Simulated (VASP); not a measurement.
# NiO: single point with PBEsol

The system is NiO.

```
Ni O
1.0
     0.00000    2.12449    2.12449
     2.12449    0.00000    2.12449
     2.12449    2.12449    0.00000
Ni O
1 1
Direct
  0.00000 0.00000 0.00000
  0.50000 0.50000 0.50000
```

```
Program             : VASP 6.6.1
Task                : single point
Functional          : PBEsol
Potentials or basis : VASP PAW PBE potentials, release 64 (Ni, O)
Cutoff              : 520 eV
k mesh              : 18 × 18 × 18
Occupations         : gaussian, width 0.1 eV
Spin                : collinear spin, ferromagnetic start
Starting moments    : [1.14, 0.2] μB
```

```json
{"Pressure": "-15.0 GPa", "Net moment": "1.62 μB per cell", "Site moments": "Ni +1.33; O +0.24 μB", "Valence electrons inside the program's atomic spheres": "Ni 8.92; O 4.91"}
```

Levels at points of the mesh, in eV from the Fermi level:
Spin up:
| k point | band 6 | band 7 | band 8 | band 9 | band 10 | band 11 | band 12 | band 13 |
| --- | --- | --- | --- | --- | --- | --- | --- | --- |
| (0.00, 0.00, 0.00) | -2.82 | -2.39 | -2.39 | -2.39 | 1.22 | 17.50 | 18.44 | 18.44 |
| (0.50, 0.00, 0.00) | -1.74 | -1.27 | 0.33 | 0.33 | 5.38 | 9.42 | 13.59 | 13.59 |
| (0.50, 0.50, 0.00) | -2.50 | -2.03 | -1.46 | -1.46 | 5.77 | 10.13 | 11.92 | 15.92 |
Spin down:
```csv
k point,band 4,band 5,band 6,band 7,band 8,band 9,band 10,band 11
"(0.00, 0.00, 0.00)",-2.35,-1.56,-1.56,-1.56,-0.65,-0.65,1.54,17.45
"(0.50, 0.00, 0.00)",-4.54,-0.75,-0.75,-0.40,2.00,2.00,5.54,9.91
"(0.50, 0.50, 0.00)",-3.63,-2.48,-0.54,-0.54,-0.27,0.19,6.19,10.46
```

Run time: 110 s on 1 thread of Intel Xeon 8481C, with other jobs on the host, peak memory 0.23 GiB.

Caveat: the cell stands under tension; the PAW data sets were made with another functional, which shifts forces and pressure a little; a cell with one magnetic atom can't hold antiferromagnetic order, which such compounds often take; semilocal functionals often make such compounds metallic where correlation or magnetic order opens a gap, which also shifts bond lengths. With open d or f shells a metallic result of PBEsol can be an artefact of self-interaction; +U or a hybrid may open a gap.
